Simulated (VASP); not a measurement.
# C18N in VASP: relaxation of the atoms with PBEsol

Aim: the relaxation of the atoms of C18N with PBEsol.

All numbers are computed with VASP 6.6.1; they aren't measurements. Logs are shortened: lines on timing, memory, paths and dates and some standing lists are left out, and cuts for length are marked.

### 1 The cell of the first run

The cell holds a slab with vacuum, 19 atoms: a = 7.398 Å, b = 7.398 Å, c = 12.000 Å, α = 90.00°, β = 90.00°, γ = 120.00°.

### 2 Relaxation of the atoms, PBEsol, collinear spin, ferromagnetic start

The input, INCAR:

```
SYSTEM = C18N
PREC     = Accurate       ! precision mode
ENCUT    = 520            ! plane-wave cutoff, eV
EDIFF    = 1E-6           ! SCF threshold, eV
ISMEAR   = -1             ! smearing method
SIGMA    = 0.02           ! smearing width, eV
LREAL    = Auto         
LASPH    = .True.         ! aspherical terms in the spheres
NELM     = 150            ! most SCF steps
ALGO     = Normal         ! electronic algorithm
ISIF     = 2              ! what is computed and relaxed
LWAVE    = .False.        ! write WAVECAR
LCHARG   = .False.        ! write CHGCAR
ISPIN    = 2              ! spin polarisation
MAGMOM   = 0 0 0 0 0 0 0 0 0 0 0 0 0 0 0 0 0 0 1 ! initial moments
LORBIT   = 11             ! projections on sites
GGA      = PS             ! functional
IBRION   = 2              ! ionic algorithm
NSW      = 80             ! ionic steps
EDIFFG   = -0.03          ! ionic threshold
```

The input, KPOINTS:

```
Automatic mesh
0
Gamma
  2 2 1
  0 0 0
```

The input, POSCAR:

```
C18N
1.0
    7.3980000000      0.0000000000      0.0000000000
   -3.6990000000      6.4068560000      0.0000000000
    0.0000000000      0.0000000000     12.0000000000
C N
18 1
Direct
    0.0000000000      0.0000000000      0.0833333000
    0.2222222000      0.1111111000      0.0833333000
    0.0000000000      0.3333333000      0.0833333000
    0.2222222000      0.4444444000      0.0833333000
    0.0000000000      0.6666667000      0.0833333000
    0.2222222000      0.7777778000      0.0833333000
    0.3333333000      0.0000000000      0.0833333000
    0.5555556000      0.1111111000      0.0833333000
    0.3333333000      0.3333333000      0.0833333000
    0.5555556000      0.4444444000      0.0833333000
    0.3333333000      0.6666667000      0.0833333000
    0.5555556000      0.7777778000      0.0833333000
    0.6666667000      0.0000000000      0.0833333000
    0.8888889000      0.1111111000      0.0833333000
    0.6666667000      0.3333333000      0.0833333000
    0.8888889000      0.4444444000      0.0833333000
    0.6666667000      0.6666667000      0.0833333000
    0.8888889000      0.7777778000      0.0833333000
    0.9391873000      0.9814219000      0.2050000000
```

Potentials or basis: VASP PAW PBE potentials, release 64 (C, N).

Launch:

```
$ cat potpaw_PBE.64/C/POTCAR potpaw_PBE.64/N/POTCAR > POTCAR
$ mpirun -np 4 vasp_std > vasp.out
```

OUTCAR:

```text
SYSTEM = C18N
   PREC = Accurate
   ENCUT = 520
   EDIFF = 1E-6
   ISMEAR = -1
   LREAL = Auto
   LASPH = .True.
   NELM = 150
   ISIF = 2
   ISPIN = 2
   LORBIT = 11
   GGA = PS
   IBRION = 2
   NSW = 80
   EDIFFG = -0.03

 ion  position               nearest neighbor table
   1  0.000  0.000  0.083-   2 1.42  14 1.42  18 1.42  19 1.51
   2  0.222  0.111  0.083-   1 1.42   7 1.42   9 1.42
   3  0.000  0.333  0.083-   4 1.42  16 1.42  14 1.42
   4  0.222  0.444  0.083-   3 1.42   9 1.42  11 1.42
   5  0.000  0.667  0.083-   6 1.42  18 1.42  16 1.42
   6  0.222  0.778  0.083-   5 1.42  11 1.42   7 1.42
   7  0.333  0.000  0.083-   2 1.42   6 1.42   8 1.42
   8  0.556  0.111  0.083-  13 1.42  15 1.42   7 1.42
   9  0.333  0.333  0.083-   4 1.42   2 1.42  10 1.42
  10  0.556  0.444  0.083-  15 1.42   9 1.42  17 1.42
  11  0.333  0.667  0.083-   6 1.42  12 1.42   4 1.42
  12  0.556  0.778  0.083-  17 1.42  13 1.42  11 1.42
  13  0.667  0.000  0.083-  14 1.42   8 1.42  12 1.42
  14  0.889  0.111  0.083-  13 1.42   1 1.42   3 1.42  19 1.88
  15  0.667  0.333  0.083-  16 1.42  10 1.42   8 1.42
  16  0.889  0.444  0.083-  15 1.42   3 1.42   5 1.42
  17  0.667  0.667  0.083-  18 1.42  12 1.42  10 1.42
  18  0.889  0.778  0.083-  17 1.42   5 1.42   1 1.42
  19  0.939  0.981  0.205-   1 1.51  14 1.88

  LATTYP: Found a hexagonal cell.
 ALAT       =     7.3980000000
 C/A-ratio  =     1.6220600162

  Lattice vectors:

 A1 = (   7.3980000000,   0.0000000000,   0.0000000000)
 A2 = (  -3.6990000000,   6.4068560000,   0.0000000000)
 A3 = (   0.0000000000,   0.0000000000,  12.0000000000)

Analysis of symmetry for initial positions (statically):
=====================================================================
 Subroutine PRICEL returns:
 Original cell was already a primitive cell.

 Routine SETGRP: Setting up the symmetry group for a
 hexagonal supercell.

 Subroutine GETGRP returns: Found  1 space group operations
 (whereof  1 operations were pure point group operations)
 out of a pool of 24 trial point group operations.

The static configuration has the point symmetry C_1 .

Analysis of symmetry for dynamics (positions and initial velocities):
=====================================================================
 Subroutine PRICEL returns:
 Original cell was already a primitive cell.

 Routine SETGRP: Setting up the symmetry group for a
 hexagonal supercell.

 Subroutine GETGRP returns: Found  1 space group operations
 (whereof  1 operations were pure point group operations)
 out of a pool of 24 trial point group operations.

The dynamic configuration has the point symmetry C_1 .

Analysis of structural, dynamic, and magnetic symmetry:
=====================================================================
 Subroutine PRICEL returns:
 Original cell was already a primitive cell.

 Routine SETGRP: Setting up the symmetry group for a
 hexagonal supercell.

 Subroutine GETGRP returns: Found  1 space group operations
 (whereof  1 operations were pure point group operations)
 out of a pool of 24 trial point group operations.

The overall configuration has the point symmetry C_1 .

 Subroutine INISYM returns: Found  1 space group operations
 (whereof  1 operations are pure point group operations),
 and found     1 'primitive' translations

----------------------------------------------------------------------------------------

                                     Primitive cell

  volume of cell :     568.7750

  direct lattice vectors                    reciprocal lattice vectors
     7.398000000  0.000000000  0.000000000     0.135171668  0.078041398  0.000000000
    -3.699000000  6.406856000  0.000000000     0.000000000  0.156082796  0.000000000
     0.000000000  0.000000000 12.000000000     0.000000000  0.000000000  0.083333333

  length of vectors
     7.398000000  7.398000054 12.000000000     0.156082797  0.156082796  0.083333333

  position of ions in fractional coordinates (direct lattice)
     0.000000000  0.000000000  0.083333300
     0.222222200  0.111111100  0.083333300
     0.000000000  0.333333300  0.083333300
     0.222222200  0.444444400  0.083333300
[... 88 lines left out ...]
   EDIFF  = 0.1E-05   stopping-criterion for ELM
   LREAL  =      T    real-space projection
   EDIFFG = -.3E-01   stopping-criterion for IOM
   NSW    =     80    number of steps for IOM
   IBRION =      2    ionic relax: 0-MD 1-quasi-New 2-CG
   NFREE  =      1    steps in history (QN), initial steepest desc. (CG)
   ISIF   =      2    stress and relaxation
   ISYM   =      2    0-nonsym 1-usesym 2-fastsym
   POTIM  = 0.5000    time-step for ionic-motion
   TEBEG  =    0.0;   TEEND  =   0.0 temperature during run
   PSTRESS=    0.0 pullay stress
   NELECT =      77.0000    total number of electrons
   NUPDOWN=      -1.0000    fix difference up-down
   EMIN   =  10.00;   EMAX   =-10.00  energy-range for DOS
   EFERMI =   0.00;   METHOD = LEGACY
   ISMEAR =    -1;   SIGMA  =   0.02  broadening in eV -4-tet -1-fermi 0-gaus
   EFERMI_NEDOS =   21; number of points for ismear=-14 and -15
   IALGO  =     38    algorithm
   IMIX   =      4    mixing-type and parameters
     AMIX     =   0.40;   BMIX     =  1.00
     AMIX_MAG =   1.60;   BMIX_MAG =  1.00
  volume/ion in A,a.u.               =      29.94       202.01
  Fermi-wavevector in a.u.,A,eV,Ry     =   0.840604  1.588512  9.614087  0.706615
  Thomas-Fermi vector in A             =   1.955013
   LORBIT       =     11    0 simple, 1 ext, 2 COOP (PROOUT), +10 PAW based schemes
   GGA     = PS    functional components
   LHFCALC =     F    Hartree Fock is set to
   AEXX    =    0.0000 exact exchange contribution
   IVDW    =     0    specifies the selected vdW correction
   LEPSILON=     F    determine dielectric tensor
   LRPA    =     F    only Hartree local field effects (RPA)
 conjugate gradient relaxation of ions
 spin polarized calculation
  energy-cutoff  :      520.00
  volume of cell :      568.78
 maximum number of plane-waves:     15363
 NGX is ok and might be reduce to    56

--------------------------------------- Ionic step        1  -------------------------------------------

 number of electron      77.0000001 magnetization       0.9996773

 Free energy of the ion-electron system (eV)
  ---------------------------------------------------
  ext. energy  EPLUGINS =         0.00000000
  ---------------------------------------------------
  free energy    TOTEN  =      -176.43401318 eV

  energy without entropy =     -176.43395529  energy(sigma->0) =     -176.43398424

------------------------ aborting loop because EDIFF is reached ----------------------------------------

  FORCE on cell =-STRESS in cart. coord.  units (eV):
  Direction    XX          YY          ZZ          XY          YZ          ZX
  --------------------------------------------------------------------------------------
  -------------------------------------------------------------------------------------
  Total        3.1658781     -0.2551159      0.1470034      3.5415244      0.7572474     -0.0696553
  in kB        8.9179337     -0.7186337      0.4140926      9.9760884      2.1330834     -0.1962113
  external PRESSURE =       2.8711309 kB  Pullay stress =       0.0000000 kB
[... 140 lines left out ...]
  FREE ENERGIE OF THE ION-ELECTRON SYSTEM (eV)
  ---------------------------------------------------
  free  energy   TOTEN  =      -176.6032876777 eV

  energy  without entropy=     -176.6032538401  energy(sigma->0) =     -176.60327076

[... ionic steps 4 to 42 ...]

--------------------------------------- Ionic step       43  -------------------------------------------

 number of electron      76.9999999 magnetization       0.5000116

------------------------ aborting loop because EDIFF is reached ----------------------------------------
[... 101 lines left out ...]
--------------------------------------- Ionic step       45  -------------------------------------------

 number of electron      76.9999999 magnetization       0.5000111

 Free energy of the ion-electron system (eV)
  ---------------------------------------------------
  ext. energy  EPLUGINS =         0.00000000
  ---------------------------------------------------
  free energy    TOTEN  =      -177.86240479 eV

  energy without entropy =     -177.85452451  energy(sigma->0) =     -177.85846465

 E-fermi :  -2.2679     XC(G=0):  -3.7800

 val. band max:       -2.2695641426   @ k =   0.5000   0.0000   0.0000
 cond. band min:      -2.0782942145   @ k =   0.5000   0.5000   0.0000
 fundamental gap:      0.1912699281
 Fermi energy:        -2.2678976273

 spin component 1

 k-point     1 :       0.0000    0.0000    0.0000
  band No.  band energies     occupation
      1     -22.8207      1.00000
      2     -20.9760      1.00000
      3     -19.1355      1.00000
      4     -19.0883      1.00000
      5     -19.0055      1.00000
      6     -18.9879      1.00000
[... 201 lines left out ...]
     49       4.1514      0.00000
     50       4.2684      0.00000
 Fermi energy:        -2.2678976273

 spin component 2

 k-point     1 :       0.0000    0.0000    0.0000
  band No.  band energies     occupation
      1     -22.6206      1.00000
      2     -20.9055      1.00000
      3     -19.1339      1.00000
      4     -19.0805      1.00000
      5     -19.0011      1.00000
      6     -18.9859      1.00000
[... 201 lines left out ...]
     49       4.1380      0.00000
     50       4.2885      0.00000
 [bands above 50 left out]

------------------------ aborting loop because EDIFF is reached ----------------------------------------

  FORCE on cell =-STRESS in cart. coord.  units (eV):
  Direction    XX          YY          ZZ          XY          YZ          ZX
  --------------------------------------------------------------------------------------
  -------------------------------------------------------------------------------------
  Total        0.2451996      1.7459448     -0.1270438      1.2819660      0.0321084     -0.0283422
  in kB        0.6907005      4.9181363     -0.3578685      3.6111584      0.0904459     -0.0798368
  external PRESSURE =       1.7503228 kB  Pullay stress =       0.0000000 kB
[... 34 lines left out ...]
  FREE ENERGIE OF THE ION-ELECTRON SYSTEM (eV)
  ---------------------------------------------------
  free  energy   TOTEN  =      -177.8624047859 eV

  energy  without entropy=     -177.8545245097  energy(sigma->0) =     -177.85846465

 reached required accuracy - stopping structural energy minimisation

 total charge

# of ion       s       p       d       tot
------------------------------------------
    1        0.833   1.780   0.000   2.613
    2        0.863   1.776   0.000   2.639
    3        0.863   1.776   0.000   2.639
    4        0.857   1.779   0.000   2.636
    5        0.862   1.785   0.000   2.647
    6        0.857   1.791   0.000   2.648
[... 11 lines left out ...]
   18        0.863   1.776   0.000   2.639
   19        1.311   2.361   0.000   3.672
--------------------------------------------------
tot         16.738  34.430   0.000  51.168

 magnetization (x)

# of ion       s       p       d       tot
------------------------------------------
    1       -0.002  -0.004   0.000  -0.006
    2        0.003   0.005   0.000   0.008
    3        0.003   0.006   0.000   0.009
    4       -0.000  -0.005   0.000  -0.005
    5        0.000  -0.000   0.000   0.000
    6        0.000   0.001   0.000   0.001
[... 11 lines left out ...]
   18        0.003   0.005   0.000   0.008
   19        0.009   0.344   0.000   0.353
--------------------------------------------------
tot          0.017   0.342   0.000   0.358
```

Wall time 42 min (4 MPI ranks of Intel Xeon Platinum 8488C (Sapphire Rapids), shared host); peak memory 0.33 GiB.

Results:

```yaml
Free_energy: -177.8624 eV
Energy_gained_by_relaxing: 75.2 meV/atom
Ionic_steps: 45
Largest_force_after_relaxing: 0.026 eV/Å
Net_moment: 0.50 μB per cell
Site_moments: C -0.01, +0.01, +0.00, -0.00 (each value once); N +0.35 μB
Valence_electrons_inside_the_program's_atomic_spheres: C 2.61, 2.64, 2.65 (each value once); N 3.67
```

Forces in eV/Å, atoms in the order of the input:
```
C   -0.005 -0.005  0.001
C   -0.006  0.009 -0.004
C    0.016 -0.016  0.001
C   -0.001 -0.010  0.003
C    0.002  0.014 -0.006
C    0.012 -0.011 -0.008
C   -0.007  0.004  0.003
C   -0.003 -0.002  0.005
C   -0.006 -0.002  0.006
C    0.007 -0.012 -0.008
C    0.002  0.003  0.003
C   -0.001  0.001  0.015
C   -0.005 -0.003 -0.021
C   -0.002 -0.007  0.005
C   -0.007  0.004  0.005
C    0.004 -0.013  0.010
C    0.014  0.010 -0.006
C   -0.002  0.012 -0.006
N   -0.012  0.023  0.001
```

The path:
| step | energy change (eV) | largest force (eV/Å) | pressure (GPa) |
| --- | --- | --- | --- |
| 1 | 0.0000 | 2.4447 | 0.29 |
| 3 | -0.1693 | 1.0833 | 0.33 |
| 5 | -0.3138 | 1.5007 | 0.47 |
| 7 | -0.6302 | 2.5621 | 0.60 |
| 9 | -0.9061 | 1.9359 | 0.46 |
| 11 | -1.1158 | 1.2095 | 0.28 |
| 13 | -1.2457 | 0.8284 | 0.32 |
| 15 | -1.3047 | 0.8956 | 0.39 |
| 17 | -1.3443 | 0.5162 | 0.38 |
| 19 | -1.3645 | 0.4634 | 0.39 |
| 21 | -1.3857 | 0.4765 | 0.38 |
| 23 | -1.4060 | 0.3638 | 0.19 |
| 25 | -1.4177 | 0.2361 | 0.13 |
| 27 | -1.4221 | 0.1815 | 0.13 |
| 29 | -1.4249 | 0.0904 | 0.15 |
| 31 | -1.4259 | 0.0952 | 0.15 |
| 33 | -1.4268 | 0.0548 | 0.15 |
| 35 | -1.4271 | 0.0519 | 0.15 |
| 37 | -1.4275 | 0.0467 | 0.15 |
| 39 | -1.4279 | 0.0470 | 0.16 |
| 41 | -1.4279 | 0.0853 | 0.17 |
| 43 | -1.4282 | 0.0354 | 0.17 |
| 45 | -1.4284 | 0.0259 | 0.18 |

Final structure:
```
CELL_PARAMETERS angstrom
7.39800 0.00000 0.00000
-3.69900 6.40686 0.00000
0.00000 0.00000 12.00000
ATOMIC_POSITIONS crystal
C 0.00398 0.99183 0.10947
C 0.22678 0.10906 0.08380
C 0.00157 0.33433 0.08408
C 0.22121 0.44084 0.08160
C 0.99925 0.66256 0.07546
C 0.22228 0.77356 0.07661
C 0.33331 0.99655 0.07539
C 0.55519 0.10688 0.07548
C 0.33322 0.32874 0.08157
C 0.55593 0.43984 0.07791
C 0.33228 0.66357 0.07779
C 0.55501 0.77465 0.08160
C 0.66165 0.99431 0.08416
C 0.88454 0.11144 0.10984
C 0.66599 0.32987 0.07664
C 0.88899 0.44077 0.07550
C 0.66694 0.66252 0.08168
C 0.88662 0.76896 0.08388
N 0.94446 0.05115 0.21253
```

Caveat: the k points lie up to 0.49 Å⁻¹ apart; there is no dipole correction, which matters where the two faces differ; the PAW data sets were made with another functional, which shifts forces and pressure a little.
